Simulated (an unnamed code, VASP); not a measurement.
# One calculation of GaAs, two programs

```xyz
2
Lattice="-0.0530 2.8367 2.8367 2.8367 -0.0530 2.8367 2.8367 2.8367 -0.0530" Properties=species:S:1:pos:R:3 pbc="T T T"
Ga   -0.0065   -0.0065   -0.0065
As    1.4116    1.4116    1.4116
```

Change from the starting cell: epitaxial_111 strain +2.0%.

Alike in both runs: task single point; functional HSE06; k mesh 6 × 6 × 6; occupations fermi-dirac, width 0.02 eV; no spin polarisation.

|  | VASP | unnamed code |
| --- | --- | --- |
| version | VASP 6.6.1 | unnamed code |
| potentials or method | VASP PAW PBE potentials, release 64 (Ga_d, As) | plane waves, PAW |
| plane-wave cutoff (eV) | 520 | 420 |
| valence electrons in the cell | 18 | 28 |

|  | VASP | unnamed code | unnamed code less VASP |
| --- | --- | --- | --- |
| gap on the k mesh at the Fermi level (eV) | 0.96 | 0.96 | +0.006 |
| pressure (GPa) | -1.7 | -1.6 | +0.13 |
| traceless stress, the component that is largest in VASP (GPa) | 1.06 | 1.06 | +0.005 |
| rms of the force components (eV/Å) | 0.002 | 0.003 | +0.0016 |

Atom by atom the forces differ by 0.002 eV/Å (rms over components). The functional is the same, so the differences come from potentials, cutoffs and numerics. VASP's potentials hold 18 valence electrons a cell and the unnamed code's 28, so a difference there can come from the potentials and not from the codes. The unnamed code's warnings: stress exchange threshold loose, stress scf threshold loose.

Run times:

- unnamed code: 36 s of wall time on 1 NVIDIA H100 GPU, with 2 threads of an AMD EPYC 7R13 (Zen 3).

Each run was timed once on a host shared with other jobs, which can slow it. A time includes anything else that the run computed. The unnamed code was a development build. These times show the scale of the cost.
